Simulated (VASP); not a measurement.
# H20SO12 in VASP: further runs, part 2 of 2

VASP 6.6.1.

**4. Single point, PBEsol**

Contents of INCAR:

```
  PREC = Accurate
  ENCUT = 520
  EDIFF = 1E-6
  ISMEAR = -1
  SIGMA = 0.05
  LREAL = Auto
  LASPH = T
  NELM = 120
  ALGO = Normal
  ISIF = 2
  LWAVE = F
  LCHARG = T
  GGA = PS
  LELF = T
  LVHAR = T
  NBANDS = 71
  GGA_COMPAT = F
```

Contents of KPOINTS:

```
Automatic mesh
0
Gamma
  1 1 1
```

Contents of POSCAR:

```
H20SO12
1.0
    7.2048320000      0.0000000000      0.0000000000
    0.0000000000      7.2048320000      0.0000000000
    0.0000000000      0.0000000000      7.2048320000
O H S
12 20 1
Direct
    0.1789493495      0.3696963371      0.3394666246
    0.4929191965      0.9299869865      0.5699369534
    0.7737307407      0.2064725451      0.6411669280
    0.8627404497      0.7413358146      0.3104027963
    0.9882256797      0.9118602627      0.8484583679
    0.4355549165      0.0817784509      0.2081242144
    0.3854357742      0.5440793068      0.8167019023
    1.0423698984      0.2357306874      0.0454417258
    0.8144950500      0.5131139768      0.8810198489
    0.1409470755      1.0417314380      0.4919476263
    0.4057277116      0.7076500882      0.2794652256
    0.5582503520      0.4465059005      0.4173865539
    0.1520923736      0.2603669315      0.4231882159
    0.1267482712      0.3554281349      0.2081242144
    0.5862732122      0.9980662977      0.6527008541
    0.5401236281      0.9907378826      0.4481575698
    0.7341323156      0.2798677332      0.5363900227
    0.8825049633      0.1473039205      0.6050106373
    0.7484282770      0.6594740863      0.3160240239
    0.8713735449      0.7732865943      0.4386361819
    0.9937775093      0.8522197325      0.7340629178
    0.9470727423      0.8211017273      0.9415486718
    0.4209952432      0.2091651825      0.1602813223
    0.4264499158     -0.0125748942      0.0949501668
    0.4405515632      0.6403896718      0.7298157681
    0.3351778362      0.6419858228      0.9136646073
    0.9711121647      0.3409794982     -0.0168498030
    1.1259943327      0.1909829403     -0.0569340132
    0.6933957655      0.4998728631      0.9449908062
    0.8026280141      0.4339310063      0.7755073262
    0.1672349890      0.9809111441      0.3863101874
    0.2735525270      1.0409541819      0.5353212955
    0.3980523071      0.5819150259      0.4333619438
```

Potentials or basis: VASP PAW PBE potentials, release 64 (O, H, S).

Command:

```
$ cat potpaw_PBE.64/O/POTCAR potpaw_PBE.64/H/POTCAR potpaw_PBE.64/S/POTCAR > POTCAR
$ mpirun -np 1 vasp_gam > vasp.out
```

OUTCAR:

```text
PREC = Accurate
   ENCUT = 520
   EDIFF = 1E-6
   ISMEAR = -1
   LREAL = Auto
   LASPH = T
   NELM = 120
   ISIF = 2
   GGA = PS

 ion  position               nearest neighbor table
   1  0.179  0.370  0.339-  13 1.01  14 1.02  33 2.30
   2  0.493  0.930  0.570-  15 1.02  16 1.04
   3  0.774  0.206  0.641-  18 0.93  17 0.96
   4  0.863  0.741  0.310-  20 0.95  19 1.01
   5  0.988  0.912  0.848-  21 0.93  22 0.98
   6  0.436  0.082  0.208-  23 0.99  24 1.06
   7  0.385  0.544  0.817-  25 1.02  26 1.06
   8  0.042  0.236  0.045-  28 1.01  27 1.02
   9  0.814  0.513  0.881-  30 0.95  29 0.99
  10  0.141  0.042  0.492-  31 0.90  32 1.01
  11  0.406  0.708  0.279-  33 1.43
  12  0.558  0.447  0.417-  33 1.52
  13  0.152  0.260  0.423-   1 1.01
  14  0.127  0.355  0.208-   1 1.02
  15  0.586  0.998  0.653-   2 1.02
  16  0.540  0.991  0.448-   2 1.04
[... 14 lines left out ...]
  31  0.167  0.981  0.386-  10 0.90
  32  0.274  0.041  0.535-  10 1.01
  33  0.398  0.582  0.433-  11 1.43  12 1.52   1 2.30

  LATTYP: Found a simple cubic cell.
 ALAT       =     7.2048320000

  Lattice vectors:

 A1 = (   7.2048320000,   0.0000000000,   0.0000000000)
 A2 = (   0.0000000000,   7.2048320000,   0.0000000000)
 A3 = (   0.0000000000,   0.0000000000,   7.2048320000)

Analysis of symmetry for initial positions (statically):
=====================================================================
 Subroutine PRICEL returns:
 Original cell was already a primitive cell.

 Routine SETGRP: Setting up the symmetry group for a
 simple cubic supercell.

 Subroutine GETGRP returns: Found  1 space group operations
 (whereof  1 operations were pure point group operations)
 out of a pool of 48 trial point group operations.

The static configuration has the point symmetry C_1 .

Analysis of symmetry for dynamics (positions and initial velocities):
=====================================================================
 Subroutine PRICEL returns:
 Original cell was already a primitive cell.

 Routine SETGRP: Setting up the symmetry group for a
 simple cubic supercell.

 Subroutine GETGRP returns: Found  1 space group operations
 (whereof  1 operations were pure point group operations)
 out of a pool of 48 trial point group operations.

The dynamic configuration has the point symmetry C_1 .

 Subroutine INISYM returns: Found  1 space group operations
 (whereof  1 operations are pure point group operations),
 and found     1 'primitive' translations

----------------------------------------------------------------------------------------

                                     Primitive cell

  volume of cell :     374.0000

  direct lattice vectors                    reciprocal lattice vectors
     7.204832000  0.000000000  0.000000000     0.138795742  0.000000000  0.000000000
     0.000000000  7.204832000  0.000000000     0.000000000  0.138795742  0.000000000
     0.000000000  0.000000000  7.204832000     0.000000000  0.000000000  0.138795742

  length of vectors
     7.204832000  7.204832000  7.204832000     0.138795742  0.138795742  0.138795742

  position of ions in fractional coordinates (direct lattice)
     0.178949350  0.369696337  0.339466625
     0.492919196  0.929986986  0.569936953
     0.773730741  0.206472545  0.641166928
     0.862740450  0.741335815  0.310402796
     0.988225680  0.911860263  0.848458368
     0.435554917  0.081778451  0.208124214
[... 25 lines left out ...]
     0.273552527  0.040954182  0.535321295
     0.398052307  0.581915026  0.433361944

  ion indices of the primitive-cell ions
   primitive index   ion index
                 1           1
                 2           2
                 3           3
                 4           4
                 5           5
                 6           6
[... 25 lines left out ...]
                32          32
                33          33

----------------------------------------------------------------------------------------

 KPOINTS: Automatic mesh

Automatic generation of k-mesh.
 Grid dimensions read from file:
 generate k-points for:    1    1    1

 Generating k-lattice:

  Cartesian coordinates                     Fractional coordinates (reciprocal lattice)
     0.138795742  0.000000000  0.000000000     1.000000000  0.000000000  0.000000000
     0.000000000  0.138795742  0.000000000     0.000000000  1.000000000  0.000000000
     0.000000000  0.000000000  0.138795742     0.000000000  0.000000000  1.000000000

  Length of vectors
     0.138795742  0.138795742  0.138795742

  Shift w.r.t. Gamma in fractional coordinates (k-lattice)
     0.000000000  0.000000000  0.000000000

 Subroutine IBZKPT returns following result:
 ===========================================

 Found      1 irreducible k-points:

 Following reciprocal coordinates:
            Coordinates               Weight
  0.000000  0.000000  0.000000      1.000000
   k-points           NKPTS =      1   k-points in BZ     NKDIM =      1   number of bands    NBANDS=     71
   number of dos      NEDOS =    301   number of ions     NIONS =     33
   total plane-waves  NPLWV = 157464
   dimension x,y,z NGX =    54 NGY =   54 NGZ =   54
   dimension x,y,z NGXF=   108 NGYF=  108 NGZF=  108
   ions per type =              12  20   1
   NGX,Y,Z   is equivalent  to a cutoff of  12.46, 12.46, 12.46 a.u.
   NGXF,Y,Z  is equivalent  to a cutoff of  24.92, 24.92, 24.92 a.u.
 SYSTEM =  unknown system
   PREC   = accura    normal or accurate (medium, high low for compatibility)
   ISTART =      0    job   : 0-new  1-cont  2-samecut
   ICHARG =      2    charge: 1-file 2-atom 10-const
   ISPIN  =      1    spin polarized calculation?
   LNONCOLLINEAR =      F non collinear calculations
   LSORBIT =      F    spin-orbit coupling
   LASPH  =      T    aspherical Exc in radial PAW
   ENCUT  =  520.0 eV  38.22 Ry    6.18 a.u.  13.40 13.40 13.40*2*pi/ulx,y,z
   NELM   =    120;   NELMIN=  2; NELMDL= -5     # of ELM steps
   EDIFF  = 0.1E-05   stopping-criterion for ELM
   LREAL  =      T    real-space projection
   EDIFFG = 0.1E-04   stopping-criterion for IOM
   NSW    =      0    number of steps for IOM
   IBRION =     -1    ionic relax: 0-MD 1-quasi-New 2-CG
   NFREE  =      0    steps in history (QN), initial steepest desc. (CG)
   ISIF   =      2    stress and relaxation
   ISYM   =      2    0-nonsym 1-usesym 2-fastsym
   POTIM  = 0.5000    time-step for ionic-motion
   TEBEG  =    0.0;   TEEND  =   0.0 temperature during run
   PSTRESS=    0.0 pullay stress
   NELECT =      98.0000    total number of electrons
   NUPDOWN=      -1.0000    fix difference up-down
   EMIN   =  10.00;   EMAX   =-10.00  energy-range for DOS
   EFERMI =   0.00;   METHOD = LEGACY
   ISMEAR =    -1;   SIGMA  =   0.05  broadening in eV -4-tet -1-fermi 0-gaus
   EFERMI_NEDOS =   21; number of points for ismear=-14 and -15
   IALGO  =     38    algorithm
   IMIX   =      4    mixing-type and parameters
     AMIX     =   0.40;   BMIX     =  1.00
     AMIX_MAG =   1.60;   BMIX_MAG =  1.00
  volume/ion in A,a.u.               =      11.33        76.48
  Fermi-wavevector in a.u.,A,eV,Ry     =   1.047594  1.979666 14.931757  1.097453
  Thomas-Fermi vector in A             =   2.182481
   LORBIT       =      0    0 simple, 1 ext, 2 COOP (PROOUT), +10 PAW based schemes
   GGA     = PS    functional components
   LHFCALC =     F    Hartree Fock is set to
   AEXX    =    0.0000 exact exchange contribution
   IVDW    =     0    specifies the selected vdW correction
   LEPSILON=     F    determine dielectric tensor
   LRPA    =     F    only Hartree local field effects (RPA)
 non-spin polarized calculation
  energy-cutoff  :      520.00
  volume of cell :      374.00
 maximum number of plane-waves:      5030
 NGX is ok and might be reduce to    54

 number of electron      98.0000011 magnetization

 Free energy of the ion-electron system (eV)
  ---------------------------------------------------
  ext. energy  EPLUGINS =         0.00000000
  ---------------------------------------------------
  free energy    TOTEN  =      -163.07347061 eV

  energy without entropy =     -163.07347061  energy(sigma->0) =     -163.07347061

 E-fermi :  -2.0269     XC(G=0):  -6.8396

 val. band max:       -3.3042587869   @ k =   0.0000   0.0000   0.0000
 cond. band min:      -0.0313630873   @ k =   0.0000   0.0000   0.0000
 fundamental gap:      3.2728956996
 Fermi energy:        -2.0269057172

 k-point     1 :       0.0000    0.0000    0.0000
  band No.  band energies     occupation
      1     -24.6309      2.00000
      2     -22.8130      2.00000
      3     -22.4996      2.00000
      4     -21.9611      2.00000
      5     -21.7789      2.00000
      6     -21.6726      2.00000
[... 53 lines left out ...]
     60       5.4012      0.00000
     61       5.7169      0.00000
 [bands above 61 left out]

------------------------ aborting loop because EDIFF is reached ----------------------------------------

  FORCE on cell =-STRESS in cart. coord.  units (eV):
  Direction    XX          YY          ZZ          XY          YZ          ZX
  --------------------------------------------------------------------------------------
  -------------------------------------------------------------------------------------
  Total       -4.3617401     -4.5885079      4.6488246     -2.0187807      2.3534116      2.2631344
  in kB      -18.6852448    -19.6566945     19.9150850     -8.6482485     10.0817726      9.6950345
  external PRESSURE =      -6.1422847 kB  Pullay stress =       0.0000000 kB

 VOLUME and BASIS-vectors are now :
 -----------------------------------------------------------------------------
  energy-cutoff  :      520.00
  volume of cell :      374.00
      direct lattice vectors                 reciprocal lattice vectors
     7.204832000  0.000000000  0.000000000     0.138795742  0.000000000  0.000000000
     0.000000000  7.204832000  0.000000000     0.000000000  0.138795742  0.000000000
     0.000000000  0.000000000  7.204832000     0.000000000  0.000000000  0.138795742

 POSITION                                       TOTAL-FORCE (eV/Angst)
 -----------------------------------------------------------------------------------
      1.28930      2.66360      2.44580         0.499590      1.289797      0.556465
      3.55140      6.70040      4.10630         2.043077      1.926712     -0.351260
      5.57460      1.48760      4.61950        -2.141538      0.911938      1.238170
      6.21590      5.34120      2.23640        -1.473722     -1.132549     -0.755491
      7.12000      6.56980      6.11300         0.036517      1.051355      2.333155
      3.13810      0.58920      1.49950        -0.082108     -1.829543     -2.306862
[... 25 lines left out ...]
      1.97090      0.29507      3.85690        -0.189294     -0.123812      0.799601
      2.86790      4.19260      3.12230         1.498201     -2.603659     -0.832907
 -----------------------------------------------------------------------------------
    total drift:                               -0.006984      0.003207     -0.002750

  FREE ENERGIE OF THE ION-ELECTRON SYSTEM (eV)
  ---------------------------------------------------
  free  energy   TOTEN  =      -163.0734706129 eV

  energy  without entropy=     -163.0734706129  energy(sigma->0) =     -163.07347061
```

Wall time 83 s (1 thread of Intel Xeon 8481C, shared host); peak memory 0.38 GiB.

Results:

| Property | Result |
| --- | --- |
| Free energy | -163.0735 eV |
| Pressure | -0.6 GPa |
| Largest force | 5.582 eV/Å |
| Band gap on the k mesh | 3.27 eV |

Forces in eV/Å, atoms in the order of the input:
```
O    0.500  1.290  0.556
O    2.043  1.927 -0.351
O   -2.142  0.912  1.238
O   -1.474 -1.133 -0.755
O    0.037  1.051  2.333
O   -0.082 -1.830 -2.307
O   -0.237  3.328  1.482
O    0.406  1.079 -1.435
O   -0.155  0.824  1.731
O   -0.322  2.332  4.501
O   -0.753  0.655 -1.193
O   -1.287  1.221  0.671
H    0.073 -0.022 -0.798
H    0.048 -0.761  0.440
H   -0.861 -0.531 -0.418
H   -1.039 -1.085  0.830
H   -0.585  0.508 -0.771
H    2.590 -1.382 -0.639
H    1.120  0.593 -0.374
H    0.369  0.482  1.034
H    0.226 -1.321 -2.042
H   -0.029  0.104 -0.331
H   -0.003 -0.471  0.112
H    0.282  2.232  2.506
H   -0.344 -1.071  0.713
H    0.664 -2.144 -1.377
H    0.006 -0.602  0.328
H   -0.903  0.094  0.987
H    0.450  0.136 -0.385
H   -0.203 -1.213 -1.257
H    0.295 -2.478 -4.994
H   -0.189 -0.124  0.800
S    1.498 -2.604 -0.833
```

Stress tensor (GPa, compression positive):
```
-1.87 -0.86  0.97
-0.86 -1.97  1.01
 0.97  1.01  1.99
```

Levels at points of the mesh, in eV from the valence-band top:
```csv
k point,band 45,band 46,band 47,band 48,band 49,band 50,band 51,band 52,band 53,band 54
"(0.00, 0.00, 0.00)",-0.49,-0.31,-0.26,-0.15,0.00,3.27,4.48,6.46,6.70,7.20
```

Caveat: the k points lie up to 0.87 Å⁻¹ apart; the atoms stand as in a frame of molecular dynamics; the PAW data sets were made with another functional, which shifts forces and pressure a little.

**5. Summary**

| cell | gap on the mesh (eV) | pressure (GPa) | largest force (eV/Å) |
| --- | --- | --- | --- |
| as given, atomic positions A | 2.98 | 0.4 | 3.15 |
| as given, atomic positions B | 3.34 | 0.9 | 3.78 |
| as given, atomic positions C | 3.27 | -0.6 | 5.58 |

Alike in all rows: task single point; level PBEsol; potentials or basis VASP PAW PBE potentials, release 64 (O, H, S); no spin polarisation; k mesh 1 × 1 × 1; cutoff (eV) 520; smearing fermi-dirac 0.05 eV.

Caveats: all runs use coarse meshes; the PAW data sets were made with another functional, which shifts forces and pressure a little; the atoms stand as in a frame of molecular dynamics (at least some runs).

Total energies depend on the potentials used, so only differences within one code and one set of settings carry meaning.
